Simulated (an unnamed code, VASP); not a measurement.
**One calculation of WS2, two programs**

INCAR

```
SYSTEM = WS2
PREC = Accurate
ENCUT = 520
EDIFF = 1E-6
ISMEAR = 0
SIGMA = 0.05
LREAL = .FALSE.
LASPH = .TRUE.
NELM = 100
ALGO = Normal
ISIF = 2
LWAVE = .FALSE.
LCHARG = .FALSE.
GGA = PS
NBANDS = 20
```

The input KPOINTS:

```
Automatic mesh
0
G
  12 12 12
  0 0 0
```

Contents of POSCAR:

```
WS2
1.0
    1.5158403689      0.8751708450      5.6702636000
   -1.5158403689      0.8751708450      5.6702636000
    0.0000000000     -1.7503416901      5.6702636000
W S
1 2
Direct
    0.0000000000      0.0000000000      0.0000000000
    0.7503000000      0.7503000000      0.7503000000
    0.5810000000      0.5810000000      0.5810000000
```

Input for the unnamed code:

```yaml
crystal:
  lattice:
    - [1.5158403689, 0.875170845, 5.6702636]
    - [-1.5158403689, 0.875170845, 5.6702636]
    - [0.0, -1.7503416901, 5.6702636]
  atoms:
    - { symbol: W, position: [0.0, 0.0, 0.0] }
    - { symbol: S, position: [0.7503, 0.7503, 0.7503] }
    - { symbol: S, position: [0.581, 0.581, 0.581] }
basis:
  ecutwfc: 420
kpoints:
  mp_grid: { grid: [12, 12, 12] }
hamiltonian:
  xc: pbesol
scf:
  occupations: { method: gaussian, width: 0.05 }
output:
  forces: true
  stress: true
  eigenvalues: true
```

Change from the starting cell: strain -0.040 along x and y, -0.080 along z, atoms carried along.

Alike in both runs: task single point; functional PBEsol; k mesh 12 × 12 × 12; occupations gaussian, width 0.05 eV; no spin polarisation.

|  | VASP | unnamed code |
| --- | --- | --- |
| version | VASP 6.6.1 | unnamed code |
| potentials or method | VASP PAW PBE potentials, release 64 (W_sv, S) | scalar-relativistic, plane waves, PAW |
| plane-wave cutoff (eV) | 520 | 420 |
| valence electrons in the cell | 26 | 26 |

|  | VASP | unnamed code | unnamed code less VASP |
| --- | --- | --- | --- |
| gap on the k mesh at the Fermi level (eV) | 0.41 | 0.38 | -0.034 |
| least direct gap on the mesh (eV) | 1.95 | 1.94 | -0.009 |
| pressure (GPa) | 39.6 | 39.4 | -0.26 |
| traceless stress, the component that is largest in VASP (GPa) | 9.02 | 9.01 | -0.007 |
| rms of the force components (eV/Å) | 2.059 | 2.047 | -0.0118 |

VASP's potentials were made for PBE, not for PBEsol. Atom by atom the forces differ by 0.012 eV/Å (rms over components). Both programs put the cell under a high pressure, so it lies far from rest at this level.

Spin-orbit coupling is off throughout.

Run times:

|  | unnamed code | VASP |
| --- | --- | --- |
| wall time | 23 s | not given |
| run on | 1 thread | 1 core |
| processor | Intel Xeon at 2.5 GHz (Skylake/Cascade Lake) | Intel Xeon 6975P-C (Granite Rapids) |
| launch command | `dft run input.yaml --threads 1 --pin off --max-ram 2560MiB --backend cpu --events-out ev --progress --plain --runs-dir out` | `mpirun -np 1 vasp_std > vasp.out` |

Each time is that of a single run on a host shared with other jobs, which can slow it. A time includes anything else that the run computed. The unnamed code was a development build. These times show the scale of the cost.
